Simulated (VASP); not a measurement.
# TiMo4 (Pm-3m) in VASP: single point with PBE

Aim: the single point of TiMo4 with PBE.

Everything below comes from runs of VASP 6.6.1. Logs are shortened: lines on timing, memory, paths and dates and some standing lists are left out, and cuts for length are marked.

## Step 1: The cell of the first run

Symmetry: Pm-3m, No. 221, cubic system. Conventional cell: a = 4.651 Å, b = 4.651 Å, c = 4.651 Å, α = 90.00°, β = 90.00°, γ = 90.00°. Within 4.3 Å of Ti (site symmetry m-3m) lie 20 Mo at 3.29 to 4.03 Å. Within 3.1 Å of Mo (site symmetry 4/mmm) lie 2 Mo at 2.33 Å. Mo (site symmetry m-3m) has 6 Mo at 2.33 Å within 3.1 Å.

The cell was generated, and may not be a known phase.

## Step 2: Single point, PBE

Contents of INCAR:

```
PREC = Accurate
ENCUT = 500
EDIFF = 1E-6
ISMEAR = 0
SIGMA = 0.2
LREAL = F
LASPH = T
NELM = 120
ALGO = Normal
ISIF = 2
LWAVE = F
LCHARG = T
GGA = PE
LELF = T
LVHAR = T
NBANDS = 42
GGA_COMPAT = F
```

Contents of KPOINTS:

```
Automatic mesh
0
Gamma
  4 4 4
```

Contents of POSCAR:

```
TiMo4
1.0
    4.6509596230      0.0000000000      0.0000000000
    0.0000000000      4.6509596230      0.0000000000
    0.0000000000      0.0000000000      4.6509596230
Ti Mo
1 4
Direct
    0.5000000000      0.5000000000      0.5000000000
    0.5000000000      0.0000000000      0.0000000000
    0.0000000000      0.5000000000      0.0000000000
    0.0000000000      0.0000000000      0.5000000000
    0.0000000000      0.0000000000      0.0000000000
```

Potentials or basis: VASP PAW PBE potentials, release 64 (Ti_sv, Mo_sv).

Run with:

```
$ cat potpaw_PBE.64/Ti_sv/POTCAR potpaw_PBE.64/Mo_sv/POTCAR > POTCAR
$ mpirun -np 1 vasp_std > vasp.out
```

OUTCAR:

```text
PREC = Accurate
   ENCUT = 500
   EDIFF = 1E-6
   ISMEAR = 0
   LREAL = F
   LASPH = T
   NELM = 120
   ISIF = 2
   GGA = PE

 ion  position               nearest neighbor table
   1  0.500  0.500  0.500-
   2  0.500  0.000  0.000-   5 2.33   5 2.33   3 3.29   4 3.29   3 3.29   3 3.29   4 3.29   4 3.29
                             4 3.29   3 3.29
   3  0.000  0.500  0.000-   5 2.33   5 2.33   2 3.29   4 3.29   2 3.29   4 3.29   4 3.29   4 3.29
                             2 3.29   2 3.29
   4  0.000  0.000  0.500-   5 2.33   5 2.33   2 3.29   2 3.29   3 3.29   3 3.29   3 3.29   3 3.29
                             2 3.29   2 3.29
   5  0.000  0.000  0.000-   2 2.33   3 2.33   4 2.33   4 2.33   3 2.33   2 2.33

  LATTYP: Found a simple cubic cell.
 ALAT       =     4.6509596230

  Lattice vectors:

 A1 = (   4.6509596230,   0.0000000000,   0.0000000000)
 A2 = (   0.0000000000,   4.6509596230,   0.0000000000)
 A3 = (   0.0000000000,   0.0000000000,   4.6509596230)

Analysis of symmetry for initial positions (statically):
=====================================================================
 Subroutine PRICEL returns:
 Original cell was already a primitive cell.

 Routine SETGRP: Setting up the symmetry group for a
 simple cubic supercell.

 Subroutine GETGRP returns: Found 48 space group operations
 (whereof 48 operations were pure point group operations)
 out of a pool of 48 trial point group operations.

The static configuration has the point symmetry O_h .

Analysis of symmetry for dynamics (positions and initial velocities):
=====================================================================
 Subroutine PRICEL returns:
 Original cell was already a primitive cell.

 Routine SETGRP: Setting up the symmetry group for a
 simple cubic supercell.

 Subroutine GETGRP returns: Found 48 space group operations
 (whereof 48 operations were pure point group operations)
 out of a pool of 48 trial point group operations.

The dynamic configuration has the point symmetry O_h .

 Subroutine INISYM returns: Found 48 space group operations
 (whereof 48 operations are pure point group operations),
 and found     1 'primitive' translations

----------------------------------------------------------------------------------------

                                     Primitive cell

  volume of cell :     100.6069

  direct lattice vectors                    reciprocal lattice vectors
     4.650959623  0.000000000  0.000000000     0.215009392  0.000000000  0.000000000
     0.000000000  4.650959623  0.000000000     0.000000000  0.215009392  0.000000000
     0.000000000  0.000000000  4.650959623     0.000000000  0.000000000  0.215009392

  length of vectors
     4.650959623  4.650959623  4.650959623     0.215009392  0.215009392  0.215009392

  position of ions in fractional coordinates (direct lattice)
     0.500000000  0.500000000  0.500000000
     0.500000000  0.000000000  0.000000000
     0.000000000  0.500000000  0.000000000
     0.000000000  0.000000000  0.500000000
     0.000000000  0.000000000  0.000000000

  ion indices of the primitive-cell ions
   primitive index   ion index
                 1           1
                 2           2
                 3           3
                 4           4
                 5           5

----------------------------------------------------------------------------------------

 KPOINTS: Automatic mesh

Automatic generation of k-mesh.
 Grid dimensions read from file:
 generate k-points for:    4    4    4

 Generating k-lattice:

  Cartesian coordinates                     Fractional coordinates (reciprocal lattice)
     0.053752348  0.000000000  0.000000000     0.250000000  0.000000000  0.000000000
     0.000000000  0.053752348  0.000000000     0.000000000  0.250000000  0.000000000
     0.000000000  0.000000000  0.053752348     0.000000000  0.000000000  0.250000000

  Length of vectors
     0.053752348  0.053752348  0.053752348

  Shift w.r.t. Gamma in fractional coordinates (k-lattice)
     0.000000000  0.000000000  0.000000000

 Subroutine IBZKPT returns following result:
 ===========================================

 Found     10 irreducible k-points:

 Following reciprocal coordinates:
            Coordinates               Weight
  0.000000  0.000000  0.000000      1.000000
  0.250000  0.000000  0.000000      6.000000
  0.500000  0.000000  0.000000      3.000000
  0.250000  0.250000  0.000000     12.000000
  0.500000  0.250000  0.000000     12.000000
  0.500000  0.500000  0.000000      3.000000
  0.250000  0.250000  0.250000      8.000000
  0.500000  0.250000  0.250000     12.000000
  0.500000  0.500000  0.250000      6.000000
  0.500000  0.500000  0.500000      1.000000
   k-points           NKPTS =     10   k-points in BZ     NKDIM =     10   number of bands    NBANDS=     42
   number of dos      NEDOS =    301   number of ions     NIONS =      5
   total plane-waves  NPLWV =  46656
   dimension x,y,z NGX =    36 NGY =   36 NGZ =   36
   dimension x,y,z NGXF=    72 NGYF=   72 NGZF=   72
   ions per type =               1   4
   NGX,Y,Z   is equivalent  to a cutoff of  12.87, 12.87, 12.87 a.u.
   NGXF,Y,Z  is equivalent  to a cutoff of  25.74, 25.74, 25.74 a.u.
 SYSTEM =  unknown system
   PREC   = accura    normal or accurate (medium, high low for compatibility)
   ISTART =      0    job   : 0-new  1-cont  2-samecut
   ICHARG =      2    charge: 1-file 2-atom 10-const
   ISPIN  =      1    spin polarized calculation?
   LNONCOLLINEAR =      F non collinear calculations
   LSORBIT =      F    spin-orbit coupling
   LASPH  =      T    aspherical Exc in radial PAW
   ENCUT  =  500.0 eV  36.75 Ry    6.06 a.u.   8.48  8.48  8.48*2*pi/ulx,y,z
   NELM   =    120;   NELMIN=  2; NELMDL= -5     # of ELM steps
   EDIFF  = 0.1E-05   stopping-criterion for ELM
   LREAL  =      F    real-space projection
   EDIFFG = 0.1E-04   stopping-criterion for IOM
   NSW    =      0    number of steps for IOM
   IBRION =     -1    ionic relax: 0-MD 1-quasi-New 2-CG
   NFREE  =      0    steps in history (QN), initial steepest desc. (CG)
   ISIF   =      2    stress and relaxation
   ISYM   =      2    0-nonsym 1-usesym 2-fastsym
   POTIM  = 0.5000    time-step for ionic-motion
   TEBEG  =    0.0;   TEEND  =   0.0 temperature during run
   PSTRESS=    0.0 pullay stress
   NELECT =      68.0000    total number of electrons
   NUPDOWN=      -1.0000    fix difference up-down
   EMIN   =  10.00;   EMAX   =-10.00  energy-range for DOS
   EFERMI =   0.00;   METHOD = LEGACY
   ISMEAR =     0;   SIGMA  =   0.20  broadening in eV -4-tet -1-fermi 0-gaus
   EFERMI_NEDOS =   21; number of points for ismear=-14 and -15
   IALGO  =     38    algorithm
   IMIX   =      4    mixing-type and parameters
     AMIX     =   0.40;   BMIX     =  1.00
     AMIX_MAG =   1.60;   BMIX_MAG =  1.00
  volume/ion in A,a.u.               =      20.12       135.79
  Fermi-wavevector in a.u.,A,eV,Ry     =   1.436708  2.714985 28.084199  2.064130
  Thomas-Fermi vector in A             =   2.555867
   LORBIT       =      0    0 simple, 1 ext, 2 COOP (PROOUT), +10 PAW based schemes
   GGA     = PE    functional components
   LHFCALC =     F    Hartree Fock is set to
   AEXX    =    0.0000 exact exchange contribution
   IVDW    =     0    specifies the selected vdW correction
   LEPSILON=     F    determine dielectric tensor
   LRPA    =     F    only Hartree local field effects (RPA)
 non-spin polarized calculation
 Gauss-broadening in eV      SIGMA  =   0.20
  energy-cutoff  :      500.00
  volume of cell :      100.61
 maximum number of plane-waves:      2562
 NGX is ok and might be reduce to    36

 number of electron      67.9999977 magnetization

 Free energy of the ion-electron system (eV)
  ---------------------------------------------------
  ext. energy  EPLUGINS =         0.00000000
  ---------------------------------------------------
  free energy    TOTEN  =       -43.77820824 eV

  energy without entropy =      -43.57661054  energy(sigma->0) =      -43.67740939

 E-fermi :   8.3712     XC(G=0): -11.5374

 val. band max:        8.3154130432   @ k =   0.2500   0.2500   0.2500
 cond. band min:       8.3936171127   @ k =   0.5000   0.0000   0.0000
 fundamental gap:      0.0782040695
 Fermi energy:         8.3712179693

 k-point     1 :       0.0000    0.0000    0.0000
  band No.  band energies     occupation
      1     -52.9646      2.00000
      2     -52.4387      2.00000
      3     -52.4387      2.00000
      4     -51.9233      2.00000
      5     -49.1391      2.00000
      6     -28.4527      2.00000
[... 34 lines left out ...]
     41      10.4494      0.00000
     42      10.5974      0.00000

 k-point     2 :       0.2500    0.0000    0.0000
  band No.  band energies     occupation
      1     -52.9204      2.00000
      2     -52.4459      2.00000
      3     -52.4387      2.00000
      4     -51.9699      2.00000
      5     -49.1391      2.00000
      6     -28.4442      2.00000
[... 34 lines left out ...]
     41      10.2334      0.00000
     42      10.6039      0.00000

 k-point     3 :       0.5000    0.0000    0.0000
  band No.  band energies     occupation
      1     -52.8697      2.00000
      2     -52.4566      2.00000
      3     -52.4387      2.00000
      4     -52.0194      2.00000
      5     -49.1392      2.00000
      6     -28.4356      2.00000
[... 34 lines left out ...]
     41      10.2345      0.00000
     42      10.3271      0.00000

 k-point     4 :       0.2500    0.2500    0.0000
  band No.  band energies     occupation
      1     -52.8718      2.00000
      2     -52.4477      2.00000
      3     -52.4432      2.00000
      4     -52.0218      2.00000
      5     -49.1392      2.00000
      6     -28.4357      2.00000
[... 214 lines left out ...]
     41       9.9392      0.00000
     42      10.2388      0.00000

 k-point     9 :       0.5000    0.5000    0.2500
  band No.  band energies     occupation
      1     -52.6624      2.00000
      2     -52.4565      2.00000
      3     -52.4565      2.00000
      4     -52.2375      2.00000
      5     -49.1391      2.00000
      6     -27.9741      2.00000
[... 34 lines left out ...]
     41       9.6256      0.00000
     42       9.7906      0.00000

 k-point    10 :       0.5000    0.5000    0.5000
  band No.  band energies     occupation
      1     -52.4565      2.00000
      2     -52.4565      2.00000
      3     -52.4565      2.00000
      4     -52.4530      2.00000
      5     -49.1391      2.00000
      6     -26.9312      2.00000
[... 34 lines left out ...]
     41      10.1267      0.00000
     42      10.1267      0.00000

------------------------ aborting loop because EDIFF is reached ----------------------------------------

  FORCE on cell =-STRESS in cart. coord.  units (eV):
  Direction    XX          YY          ZZ          XY          YZ          ZX
  --------------------------------------------------------------------------------------
  -------------------------------------------------------------------------------------
  Total        0.9054113      0.9054113      0.9054113      0.0000000     -0.0000000      0.0000000
  in kB       14.4187889     14.4187889     14.4187889      0.0000000     -0.0000000      0.0000000
  external PRESSURE =      14.4187889 kB  Pullay stress =       0.0000000 kB

 VOLUME and BASIS-vectors are now :
 -----------------------------------------------------------------------------
  energy-cutoff  :      500.00
  volume of cell :      100.61
      direct lattice vectors                 reciprocal lattice vectors
     4.650959623  0.000000000  0.000000000     0.215009392  0.000000000  0.000000000
     0.000000000  4.650959623  0.000000000     0.000000000  0.215009392  0.000000000
     0.000000000  0.000000000  4.650959623     0.000000000  0.000000000  0.215009392

 POSITION                                       TOTAL-FORCE (eV/Angst)
 -----------------------------------------------------------------------------------
      2.32548      2.32548      2.32548         0.000000      0.000000      0.000000
      2.32548      0.00000      0.00000         0.000000      0.000000      0.000000
      0.00000      2.32548      0.00000         0.000000      0.000000      0.000000
      0.00000      0.00000      2.32548         0.000000      0.000000      0.000000
      0.00000      0.00000      0.00000         0.000000      0.000000      0.000000
 -----------------------------------------------------------------------------------
    total drift:                                0.000000      0.000000     -0.000000

  FREE ENERGIE OF THE ION-ELECTRON SYSTEM (eV)
  ---------------------------------------------------
  free  energy   TOTEN  =       -43.7782082377 eV

  energy  without entropy=      -43.5766105356  energy(sigma->0) =      -43.67740939
```

Run time: 64 s. Hardware: 1 thread of Intel Xeon 8481C, shared host; peak memory 0.21 GiB.

Results:

| Quantity | Value |
| --- | --- |
| Free energy | -43.7782 eV |
| Pressure | 1.4 GPa |
| Band gap on the k mesh | zero (bands 34 and 35 overlap by 1.78 eV) |

The gap in the log of VASP goes by the Fermi energy; the results here count the filled bands.